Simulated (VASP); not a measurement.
# ZnP (P1) in VASP: single point with PBE

Aim: the single point of ZnP with PBE.

All numbers are computed with VASP 6.6.1; they aren't measurements. Logs are shortened: lines on timing, memory, paths and dates and some standing lists are left out, and cuts for length are marked.

## (1) The cell of the first run

The typed cell holds 2 atoms: a = 3.243 Å, b = 3.241 Å, c = 3.238 Å, α = 60.01°, β = 59.92°, γ = 59.99°.

## (2) Single point, PBE

The input, INCAR:

```
ALGO     = Normal         # electronic algorithm
EDIFF    = 1E-6           # SCF threshold, eV
ENCUT    = 500            # plane-wave cutoff, eV
GGA      = PE             # functional
GGA_COMPAT= False        
ISIF     = 2              # what is computed and relaxed
ISMEAR   = -1             # smearing method
LASPH    = True           # aspherical terms in the spheres
LCHARG   = False          # write CHGCAR
LREAL    = False          # projectors in reciprocal space
LWAVE    = False          # write WAVECAR
NBANDS   = 16             # bands
NELM     = 120            # most SCF steps
PREC     = Accurate       # precision mode
SIGMA    = 0.1            # smearing width, eV
```

The input, KPOINTS:

```
Automatic mesh
0
Gamma
  7 7 7
  0 0.5 0
```

The input, POSCAR:

```
ZnP
1.0
    0.0001720000      2.2941790000      2.2927540000
    2.2904260000     -0.0002550000      2.2931810000
    2.2873470000      2.2915270000      0.0028240000
P Zn
1 1
Direct
    0.4516890000      0.5759390000      0.5023330000
    0.0170340000      0.0109420000      0.9859080000
```

Potentials or basis: VASP PAW PBE potentials, release 64 (P, Zn).

Run with:

```sh
cat potpaw_PBE.64/P/POTCAR potpaw_PBE.64/Zn/POTCAR > POTCAR
mpirun -np 1 vasp_std > vasp.out
```

OUTCAR:

```text
EDIFF = 1E-6
   ENCUT = 500
   GGA = PE
   ISIF = 2
   ISMEAR = -1
   LASPH = True
   LREAL = False
   NELM = 120
   PREC = Accurate

 ion  position               nearest neighbor table
   1  0.452  0.576  0.502-   2 2.11   2 2.19   2 2.30   2 2.30   2 2.41   2 2.48
   2  0.017  0.011  0.986-   1 2.11   1 2.19   1 2.30   1 2.30   1 2.41   1 2.48

  LATTYP: Found a triclinic cell.
 ALAT       =     3.2377554363
 B/A-ratio  =     1.4138199032
 C/A-ratio  =     1.0017592910
 COS(alpha) =     0.0001058724
 COS(beta)  =     0.5012655115
 COS(gamma) =     0.7060115508

  Lattice vectors:

 A1 = (  -2.2873470000,  -2.2915270000,  -0.0028240000)
 A2 = (  -4.5776010000,   0.0029070000,  -0.0032510000)
 A3 = (  -0.0001720000,  -2.2941790000,  -2.2927540000)

Analysis of symmetry for initial positions (statically):
=====================================================================
 Subroutine PRICEL returns:
 Original cell was already a primitive cell.

 Routine SETGRP: Setting up the symmetry group for a
 triclinic supercell.

 Subroutine GETGRP returns: Found  1 space group operations
 (whereof  1 operations were pure point group operations)
 out of a pool of  2 trial point group operations.

The static configuration has the point symmetry C_1 .

Analysis of symmetry for dynamics (positions and initial velocities):
=====================================================================
 Subroutine PRICEL returns:
 Original cell was already a primitive cell.

 Routine SETGRP: Setting up the symmetry group for a
 triclinic supercell.

 Subroutine GETGRP returns: Found  1 space group operations
 (whereof  1 operations were pure point group operations)
 out of a pool of  2 trial point group operations.

The dynamic configuration has the point symmetry C_1 .

 Subroutine INISYM returns: Found  1 space group operations
 (whereof  1 operations are pure point group operations),
 and found     1 'primitive' translations

----------------------------------------------------------------------------------------

                                     Primitive cell

  volume of cell :      24.0529

  direct lattice vectors                    reciprocal lattice vectors
     0.000172000  2.294179000  2.292754000    -0.218471710  0.217804250  0.218233461
     2.290426000 -0.000255000  2.293181000     0.218161646 -0.218032537  0.218151684
     2.287347000  2.291527000  0.002824000     0.218748826  0.218309653 -0.218461748

  length of vectors
     3.243451590  3.241100187  3.237755436     0.377881493  0.377786776  0.378464911

  position of ions in fractional coordinates (direct lattice)
     0.451689000  0.575939000  0.502333000
     0.017034000  0.010942000  0.985908000

  ion indices of the primitive-cell ions
   primitive index   ion index
                 1           1
                 2           2

----------------------------------------------------------------------------------------

 KPOINTS: Automatic mesh

Automatic generation of k-mesh.
 Grid dimensions read from file:
 generate k-points for:    7    7    7

 Generating k-lattice:

  Cartesian coordinates                     Fractional coordinates (reciprocal lattice)
    -0.031210244  0.031114893  0.031176209     0.142857143 -0.000000000 -0.000000000
     0.031165949 -0.031147505  0.031164526     0.000000000  0.142857143 -0.000000000
     0.031249832  0.031187093 -0.031208821    -0.000000000 -0.000000000  0.142857143

  Length of vectors
     0.053983070  0.053969539  0.054066416

  Shift w.r.t. Gamma in fractional coordinates (k-lattice)
     0.000000000  0.500000000  0.000000000

 Subroutine IBZKPT returns following result:
 ===========================================

 Found    172 irreducible k-points:

 Following reciprocal coordinates:
            Coordinates               Weight
 -0.000000  0.071429  0.000000      2.000000
  0.142857  0.071429 -0.000000      2.000000
  0.285714  0.071429 -0.000000      2.000000
  0.428571  0.071429 -0.000000      2.000000
 -0.428571  0.071429  0.000000      2.000000
 -0.285714  0.071429  0.000000      2.000000
[... 16 lines left out ...]
  0.142857  0.500000  0.000000      2.000000
  0.285714  0.500000  0.000000      2.000000
 [... further k-points ...]
   k-points           NKPTS =    172   k-points in BZ     NKDIM =    172   number of bands    NBANDS=     16
   number of dos      NEDOS =    301   number of ions     NIONS =      2
   total plane-waves  NPLWV =  13824
   dimension x,y,z NGX =    24 NGY =   24 NGZ =   24
   dimension x,y,z NGXF=    48 NGYF=   48 NGZF=   48
   ions per type =               1   1
   NGX,Y,Z   is equivalent  to a cutoff of  12.30, 12.31, 12.32 a.u.
   NGXF,Y,Z  is equivalent  to a cutoff of  24.60, 24.62, 24.65 a.u.
 SYSTEM =  unknown system
   PREC   = accura    normal or accurate (medium, high low for compatibility)
   ISTART =      0    job   : 0-new  1-cont  2-samecut
   ICHARG =      2    charge: 1-file 2-atom 10-const
   ISPIN  =      1    spin polarized calculation?
   LNONCOLLINEAR =      F non collinear calculations
   LSORBIT =      F    spin-orbit coupling
   LASPH  =      T    aspherical Exc in radial PAW
   ENCUT  =  500.0 eV  36.75 Ry    6.06 a.u.   5.91  5.91  5.90*2*pi/ulx,y,z
   NELM   =    120;   NELMIN=  2; NELMDL= -5     # of ELM steps
   EDIFF  = 0.1E-05   stopping-criterion for ELM
   LREAL  =      F    real-space projection
   EDIFFG = 0.1E-04   stopping-criterion for IOM
   NSW    =      0    number of steps for IOM
   IBRION =     -1    ionic relax: 0-MD 1-quasi-New 2-CG
   NFREE  =      0    steps in history (QN), initial steepest desc. (CG)
   ISIF   =      2    stress and relaxation
   ISYM   =      2    0-nonsym 1-usesym 2-fastsym
   POTIM  = 0.5000    time-step for ionic-motion
   TEBEG  =    0.0;   TEEND  =   0.0 temperature during run
   PSTRESS=    0.0 pullay stress
   NELECT =      17.0000    total number of electrons
   NUPDOWN=      -1.0000    fix difference up-down
   EMIN   =  10.00;   EMAX   =-10.00  energy-range for DOS
   EFERMI =   0.00;   METHOD = LEGACY
   ISMEAR =    -1;   SIGMA  =   0.10  broadening in eV -4-tet -1-fermi 0-gaus
   EFERMI_NEDOS =   21; number of points for ismear=-14 and -15
   IALGO  =     38    algorithm
   IMIX   =      4    mixing-type and parameters
     AMIX     =   0.40;   BMIX     =  1.00
     AMIX_MAG =   1.60;   BMIX_MAG =  1.00
  volume/ion in A,a.u.               =      12.03        81.16
  Fermi-wavevector in a.u.,A,eV,Ry     =   1.458260  2.755713 28.933107  2.126523
  Thomas-Fermi vector in A             =   2.574966
   LORBIT       =      0    0 simple, 1 ext, 2 COOP (PROOUT), +10 PAW based schemes
   GGA     = PE    functional components
   LHFCALC =     F    Hartree Fock is set to
   AEXX    =    0.0000 exact exchange contribution
   IVDW    =     0    specifies the selected vdW correction
   LEPSILON=     F    determine dielectric tensor
   LRPA    =     F    only Hartree local field effects (RPA)
 non-spin polarized calculation
  energy-cutoff  :      500.00
  volume of cell :       24.05
 maximum number of plane-waves:       619
   NGX = 11   NGY = 11   NGZ = 11

 number of electron      16.9999994 magnetization

 Free energy of the ion-electron system (eV)
  ---------------------------------------------------
  ext. energy  EPLUGINS =         0.00000000
  ---------------------------------------------------
  free energy    TOTEN  =        -4.89694158 eV

  energy without entropy =       -4.88296171  energy(sigma->0) =       -4.88995165

 E-fermi :   8.2522     XC(G=0): -12.4593

 val. band max:        8.2266293357   @ k =   0.2857   0.3571   0.2857
 cond. band min:       8.2880256591   @ k =  -0.2857   0.0714   0.0000
 fundamental gap:      0.0613963234
 Fermi energy:         8.2521569627

 k-point     1 :      -0.0000    0.0714    0.0000
  band No.  band energies     occupation
      1      -7.2734      2.00000
      2      -0.2340      2.00000
      3      -0.1591      2.00000
      4      -0.0890      2.00000
      5      -0.0490      2.00000
      6      -0.0236      2.00000
[... 8 lines left out ...]
     15      19.5735      0.00000
     16      20.7669      0.00000

 k-point     2 :       0.1429    0.0714   -0.0000
  band No.  band energies     occupation
      1      -7.0072      2.00000
      2      -0.2780      2.00000
      3      -0.1943      2.00000
      4      -0.1294      2.00000
      5      -0.0220      2.00000
      6       0.0152      2.00000
[... 8 lines left out ...]
     15      19.8495      0.00000
     16      21.6892      0.00000

 k-point     3 :       0.2857    0.0714   -0.0000
  band No.  band energies     occupation
      1      -5.9721      2.00000
      2      -0.4856      2.00000
      3      -0.3507      2.00000
      4      -0.2717      2.00000
      5       0.1198      2.00000
      6       0.1503      2.00000
[... 8 lines left out ...]
     15      20.5018      0.00000
     16      21.6990      0.00000

 k-point     4 :       0.4286    0.0714   -0.0000
  band No.  band energies     occupation
      1      -4.3717      2.00000
      2      -1.0428      2.00000
      3      -0.5248      2.00000
      4      -0.4626      2.00000
      5       0.2702      2.00000
      6       0.2811      2.00000
[... 8 lines left out ...]
     15      22.7679      0.00000
     16      24.7467      0.00000
[... 324 lines left out ...]
 k-point    22 :       0.0000    0.5000    0.0000
  band No.  band energies     occupation
      1      -3.6791      2.00000
      2      -1.6377      2.00000
      3      -0.5940      2.00000
      4      -0.5068      2.00000
      5       0.2918      2.00000
      6       0.3065      2.00000
[... 8 lines left out ...]
     15      23.2185      0.00000
     16      25.2152      0.00000

 k-point    23 :       0.1429    0.5000    0.0000
  band No.  band energies     occupation
      1      -3.7693      2.00000
      2      -1.2346      2.00000
      3      -0.5092      2.00000
      4      -0.4290      2.00000
      5       0.3058      2.00000
      6       0.3743      2.00000
[... 8 lines left out ...]
     15      23.2825      0.00000
     16      26.5276      0.00000

 k-point    24 :       0.2857    0.5000    0.0000
  band No.  band energies     occupation
      1      -3.7873      2.00000
      2      -0.6450      2.00000
      3      -0.3592      2.00000
      4      -0.2604      2.00000
      5       0.3436      2.00000
      6       0.6021      2.00000
[... 8 lines left out ...]
     15      24.7630      0.00000
     16      27.7295      0.00000

 [... further k-points ...]

------------------------ aborting loop because EDIFF is reached ----------------------------------------

  FORCE on cell =-STRESS in cart. coord.  units (eV):
  Direction    XX          YY          ZZ          XY          YZ          ZX
  --------------------------------------------------------------------------------------
  -------------------------------------------------------------------------------------
  Total        9.8705708      8.1566427      7.3749000      0.5971957      0.0014841     -0.0240056
  in kB      657.4832369    543.3177030    491.2454623     39.7794818      0.0988555     -1.5990233
  external PRESSURE =     564.0154674 kB  Pullay stress =       0.0000000 kB

 VOLUME and BASIS-vectors are now :
 -----------------------------------------------------------------------------
  energy-cutoff  :      500.00
  volume of cell :       24.05
      direct lattice vectors                 reciprocal lattice vectors
     0.000172000  2.294179000  2.292754000    -0.218471710  0.217804250  0.218233461
     2.290426000 -0.000255000  2.293181000     0.218161646 -0.218032537  0.218151684
     2.287347000  2.291527000  0.002824000     0.218748826  0.218309653 -0.218461748

 POSITION                                       TOTAL-FORCE (eV/Angst)
 -----------------------------------------------------------------------------------
      2.46823      2.18722      2.35776        -2.300382      1.151573      0.015792
      2.28018      2.29831      0.06693         2.300382     -1.151573     -0.015792
 -----------------------------------------------------------------------------------
    total drift:                               -0.000541      0.000477      0.000811

  FREE ENERGIE OF THE ION-ELECTRON SYSTEM (eV)
  ---------------------------------------------------
  free  energy   TOTEN  =        -4.8969415808 eV

  energy  without entropy=       -4.8829617135  energy(sigma->0) =       -4.88995165
```

Wall time 33 s (1 thread of Intel Xeon 8481C, shared host); peak memory 0.18 GiB.

What came out:

```
Free energy            : -4.8969 eV
Pressure               : 56.4 GPa
Largest force          : 2.573 eV/Å
Band gap on the k mesh : zero (an odd number of electrons rules out a gap without spin polarisation)
```

Forces on the atoms (eV/Å):
```
P   -2.300  1.152  0.016
Zn   2.300 -1.152 -0.016
```

Caveat: the stress differs along the axes, from 49 to 66 GPa; an odd number of electrons without spin polarisation forces a metal; a magnetic or distorted state may lie lower.

The gap in the log of VASP goes by the Fermi energy; the results here count the filled bands.